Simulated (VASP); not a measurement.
Write the native input for VASP 6.6.1 that does the following.

```yaml
Task: single point
Functional: PBEsol
Potentials_or_basis: VASP PAW PBE potentials, release 64 (Mo_sv, N)
Cutoff: 520 eV
k_mesh: 9 × 9 × 1
Occupations: gaussian, width 0.1 eV
Spin: no spin polarisation
Dipole_correction: yes
Further_INCAR_settings: ALGO = Normal; EDIFF = 1e-06; NBANDS = 38
```

The structure of Mo4N lies in POSCAR:

```
Mo4N
1.0
    3.1294301619      0.0000000000      0.0000000000
    0.0000000000      3.1294301619      0.0000000000
    0.0000000000      0.0000000000     20.0433475232
Mo N
4 1
Direct
    0.5000000000      0.5000000000      0.1995674622
    0.0000000000      0.0000000000      0.2776340167
    0.5000000000      0.5000000000      0.3579998484
    0.0000000000      0.0000000000      0.4262435461
    0.0000000000      0.0000000000      0.5106436577
```

These files were run (other wordings do the same):

INCAR

```
ALGO = Normal ; DIPOL = 0.5 0.5 0.354
EDIFF = 1E-6 ; ENCUT = 520
GGA = PS ; IDIPOL = 3
ISIF = 2 ; ISMEAR = 0
LASPH = T ; LCHARG = F
LDIPOL = T ; LREAL = F
LWAVE = F ; NBANDS = 38
NELM = 100 ; PREC = Accurate
SIGMA = 0.1
```

KPOINTS

```
k-points
0
Gamma
  9 9 1
```

Potentials or basis: VASP PAW PBE potentials, release 64 (Mo_sv, N).

Command:

```bash
$ cat potpaw_PBE.64/Mo_sv/POTCAR potpaw_PBE.64/N/POTCAR > POTCAR
$ mpirun -np 1 vasp_std > vasp.out
```

It gave:

```json
{"Largest force": "2.672 eV/Å", "Band gap on the k mesh": "zero (an odd number of electrons rules out a gap without spin polarisation)"}
```

Caveat: the PAW data sets were made with another functional, which shifts forces and pressure a little.

It took 4.4 min on 1 thread of AMD EPYC 7R13 (shared host), peak memory 0.32 GiB.
